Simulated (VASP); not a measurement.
Input of a VASP 6.6.1 run:

INCAR

```
SYSTEM = Ni
ALGO = Normal
EDIFF = 1E-6
ENCUT = 520
GGA = PS
ISIF = 2
ISMEAR = -1
LASPH = .True.
LCHARG = .True.
LELF = .True.
LREAL = .False.
LVHAR = .True.
LWAVE = .False.
NBANDS = 17
NELM = 80
PREC = Accurate
SIGMA = 0.1
```

File KPOINTS:

```
k-points
0
Gamma
  12 12 12
  0 0 0
```

File POSCAR:

```
Ni
1.0
    0.0000000000      2.4677067238      2.4677067238
    2.4677067238      0.0000000000      2.4677067238
    2.4677067238      2.4677067238      0.0000000000
Ni
2
Direct
    0.1250000000      0.1250000000      0.1250000000
    0.8750000000      0.8750000000      0.8750000000
```

Potentials or basis: VASP PAW PBE potentials, release 64 (Ni).

The run is started by

```console
$ cat potpaw_PBE.64/Ni/POTCAR > POTCAR
$ mpirun -np 1 vasp_std > vasp.out
```

(1) Predict the band gap on the k mesh.

(2) What does it give for the pressure?

## Answers

(1) zero (band 10 reaches 5.42 eV, above the bottom of band 11 at 5.08 eV).

(2) 4.8 GPa.

Caveat: the PAW data sets were made with another functional, which shifts forces and pressure a little; the run has no spin polarisation.

Timing: the PBEsol single point behind this (2 atoms in its input) took 54 s of wall time on one MPI rank of Intel Xeon 8259CL. The host was shared with other jobs, which can slow a run.
